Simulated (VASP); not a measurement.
**Mg12Cu (a cell with a defect): single point with PBEsol**

Mg12Cu (a cell with a defect):

```
Mg Cu
1.0
     6.42000    0.00000    0.00000
    -4.81500    8.33982    0.00000
     0.00000    0.00000    5.21304
Mg Cu
12 1
Direct
  0.97664 0.98914 0.96879
  0.16478 0.23752 0.52775
  0.99931 0.33044 0.02611
  0.17056 0.55711 0.50880
  0.00112 0.66429 0.00841
  0.15133 0.86471 0.51355
  0.50273 0.98383 0.96846
  0.69257 0.23482 0.53222
  0.51229 0.35542 0.98873
  0.66528 0.55726 0.49346
  0.49753 0.66505 0.99157
  0.66654 0.89214 0.47250
  0.33489 0.10940 0.25097
```

```
Program             : VASP 6.6.1
Task                : single point
Functional          : PBEsol
Potentials or basis : VASP PAW PBE potentials, release 64 (Mg, Cu)
Cutoff              : 520 eV
k mesh              : 3 × 2 × 3
Occupations         : gaussian, width 0.1 eV
Spin                : no spin polarisation
```

```
Pressure               : 1.4 GPa
Largest force          : 0.020 eV/Å
Band gap on the k mesh : zero (an odd number of electrons rules out a gap without spin polarisation)
```

Forces in eV/Å, atoms in the order of the input:
```
Mg   0.001 -0.018  0.008
Mg   0.006  0.011 -0.007
Mg   0.000  0.007 -0.003
Mg  -0.001 -0.001  0.000
Mg   0.001  0.007 -0.002
Mg   0.000 -0.004 -0.001
Mg   0.001 -0.017  0.007
Mg  -0.003  0.013 -0.010
Mg  -0.001  0.000  0.000
Mg   0.000 -0.009 -0.001
Mg   0.001  0.001  0.000
Mg   0.001 -0.007  0.005
Cu  -0.006  0.016  0.003
```

Stress tensor (GPa, compression positive):
```
 1.16 -0.19 -0.07
-0.19  1.73 -0.09
-0.07 -0.09  1.42
```

Levels at points of the mesh, in eV from the Fermi level:
```
           k point  band 14  band 15  band 16  band 17  band 18  band 19  band 20  band 21
(0.00, 0.00, 0.00)    -1.47    -0.43    -0.15     0.12     0.31     0.39     0.61     1.42
(0.00, 0.50, 0.00)    -1.31    -1.08    -1.04    -0.75    -0.40    -0.03     1.61     1.68
```

It took 2.1 min on 1 thread of AMD EPYC (Zen 4), with other jobs on the host, peak memory 0.34 GiB.

Caveat: the k points lie up to 0.40 Å⁻¹ apart, too coarse for converged energies and pressures of a metal; the PAW data sets were made with another functional, which shifts forces and pressure a little.
